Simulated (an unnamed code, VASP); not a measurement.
**TiO2: VASP beside the unnamed code**

File POSCAR:

```
TiO2
1.0
    4.5975577400      0.0000000000      0.0000000000
    0.0000000000      4.5975577400      0.0000000000
    0.0000000000      0.0000000000      2.9541347800
Ti O
2 4
Direct
    0.0000000000      0.0000000000      0.0000000000
    0.5000000000      0.5000000000      0.5000000000
    0.3046305600      0.3046305600      0.0000000000
    0.1953694400      0.8046305600      0.5000000000
    0.6953694400      0.6953694400      0.0000000000
    0.8046305600      0.1953694400      0.5000000000
```

Contents of INCAR.step1:

```
SYSTEM = TiO2
PREC = Accurate
ENCUT = 520
ISMEAR = -1
SIGMA = 0.02
LREAL = .False.
LASPH = .True.
NELM = 60
NBANDS = 33
GGA = PE
ALGO = Normal
EDIFF = 1E-4
LWAVE = .True.
LCHARG = .False.
```

INCAR.step2

```
SYSTEM = TiO2
PREC = Accurate
ENCUT = 520
EDIFF = 1E-7
ISMEAR = -1
SIGMA = 0.02
LREAL = .False.
LASPH = .True.
NELM = 60
ALGO = Normal
ISIF = 2
LWAVE = .False.
LCHARG = .True.
METAGGA = R2SCAN
LMIXTAU = .True.
LELF = .True.
LVHAR = .True.
NBANDS = 33
ISTART = 1
```

File KPOINTS:

```
regular mesh
0
Gamma
  6 6 10
  0 0 0
```

Input for the unnamed code:

```yaml
crystal:
  lattice:
    - [4.59755774, 0.0, 0.0]
    - [0.0, 4.59755774, 0.0]
    - [0.0, 0.0, 2.95413478]
  atoms:
    - { symbol: Ti, position: [0.0, 0.0, 0.0] }
    - { symbol: Ti, position: [0.5, 0.5, 0.5] }
    - { symbol: O, position: [0.30463056, 0.30463056, 0.0] }
    - { symbol: O, position: [0.19536944, 0.80463056, 0.5] }
    - { symbol: O, position: [0.69536944, 0.69536944, 0.0] }
    - { symbol: O, position: [0.80463056, 0.19536944, 0.5] }
  symmetry: { tolerance: 0.0003 }
hamiltonian:
  xc: r2scan
  pseudopotentials: { kind: paw, paw: { folder: soft_1 } }
basis:
  ecutwfc: 500
magnetization:
  spin_polarized: false
scf:
  occupations: { method: fermi_dirac, width: 0.02 }
kpoints:
  mp_grid: { grid: [6, 6, 10], shift: [0, 0, 0] }
  band_path:
    path:
      - [0.0, 0.0, 0.0]
      - [0.0, 0.5, 0.0]
      - [0.5, 0.5, 0.0]
      - [0.0, 0.0, 0.0]
      - [0.0, 0.0, 0.5]
      - [0.0, 0.5, 0.5]
      - [0.5, 0.5, 0.5]
      - [0.0, 0.0, 0.5]
      - [0.0, 0.5, 0.0]
      - [0.0, 0.5, 0.5]
      - [0.5, 0.5, 0.0]
    npoints: 11
output:
  forces: true
  stress: true
  eigenvalues: true
  bader: true
  populations: true
  elf: true
  write_potential: true
  write_density: true
  volumetric_format: npy
  dos:
    e_range: [-12, 8]
    de: 0.05
    projected: { site_lists: { O: [O], Ti: [Ti] } }
```

Alike in both runs: task single point; functional r2SCAN; k mesh 6 × 6 × 10; occupations fermi-dirac, width 0.02 eV; no spin polarisation.

|  | VASP | unnamed code |
| --- | --- | --- |
| version | VASP 6.6.1 | unnamed code |
| potentials or method | VASP PAW PBE potentials, release 64 (Ti_sv, O) | PAW plane waves |
| plane-wave cutoff (eV) | 520 | 500 |
| valence electrons in the cell | 48 | 48 |

|  | VASP | unnamed code | unnamed code less VASP |
| --- | --- | --- | --- |
| gap on the k mesh at the Fermi level (eV) | 2.23 | 2.23 | -0.003 |
| pressure (GPa) | 1.1 | 0.0 | -1.14 |
| traceless stress, the component that is largest in VASP (GPa) | 0.45 | 0.02 | -0.432 |
| rms of the force components (eV/Å) | 0.016 | 0.001 | -0.0147 |

VASP's potentials were made for PBE, not for r2SCAN. Atom by atom the forces differ by 0.015 eV/Å (rms over components).

Run times:

|  | VASP | unnamed code |
| --- | --- | --- |
| wall time | not given | 54 s |
| run on | 1 core | 2 threads |
| processor | Intel Xeon 6975P-C (Granite Rapids) | Intel Xeon 6975P-C (Granite Rapids) |
| launch command | `mpirun -np 1 vasp_std > vasp.out` | `dft run input.yaml --threads 2 --pin off --max-ram 5120MiB --backend cpu --events-out ev --progress --plain --runs-dir out` |

Each time is that of a single run on a host shared with other jobs, which can slow it. A time includes anything else that the run computed. The unnamed code was a development build.
